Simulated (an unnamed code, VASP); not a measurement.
One calculation of Ge, two programs

INCAR

```
ALGO = Normal ; EDIFF = 1E-6
EDIFFG = -0.005 ; ENCUT = 600
GGA = PE ; IBRION = 2
ISIF = 3 ; ISMEAR = -1
LASPH = T ; LCHARG = F
LREAL = F ; LWAVE = F
NELM = 80 ; NSW = 100
PREC = Accurate ; SIGMA = 0.08
```

File KPOINTS:

```
k-points
0
Gamma
  16 16 16
```

The input POSCAR:

```
Ge
1.0
    0.0000000000      1.7726105976      1.7726105976
    1.7726105976      0.0000000000      1.7726105976
    1.7726105976      1.7726105976      0.0000000000
Ge
1
Direct
    0.0000000000      0.0000000000      0.0000000000
```

Input for the unnamed code:

```yaml
crystal:
  lattice:
    - [0.0, 1.7726105976, 1.7726105976]
    - [1.7726105976, 0.0, 1.7726105976]
    - [1.7726105976, 1.7726105976, 0.0]
  atoms:
    - { symbol: Ge, position: [0.0, 0.0, 0.0] }
kpoints:
  mp_grid: { grid: [16, 16, 16] }
scf:
  occupations: { method: fermi_dirac, width: 0.08 }
hamiltonian:
  xc: pbe
  pseudopotentials: { kind: paw }
output:
  forces: true
  stress: true
relax:
  f_tol: 0.005
  max_steps: 80
  cell: {}
```

Alike in both runs: task relaxation of cell and atoms; functional PBE; k mesh 16 × 16 × 16; occupations fermi-dirac, width 0.08 eV; no spin polarisation.

|  | VASP | unnamed code |
| --- | --- | --- |
| version | VASP 6.6.1 | unnamed code |
| potentials or method | VASP PAW PBE potentials, release 64 (Ge_d) | PAW with the unnamed code's default frozen-core files, scalar-relativistic |
| plane-wave cutoff (eV) | 600 | 420 |
| valence electrons in the cell | 14 | 14 |

|  | VASP | unnamed code | unnamed code less VASP |
| --- | --- | --- | --- |
| relaxed volume (Å³/atom) | 19.43 | 19.58 | +0.152 |
| relaxed cell length with the largest relative difference (Å) | 3.018 | 3.025 | +0.0078 |

Noted on VASP's run: the volume moved by over 15 %.

Run times:

- unnamed code: 25 s of wall time on 1 thread (processor not recorded), started by `dft run input.yaml --threads 1 --pin off --max-ram 2048MiB --backend cpu --events-out ev --progress --plain --runs-dir out`.

Each run was timed once on a host shared with other jobs, which can slow it. The unnamed code's time covers its whole relaxation, of 11 steps. The unnamed code was a development build. These times show the scale of the cost.
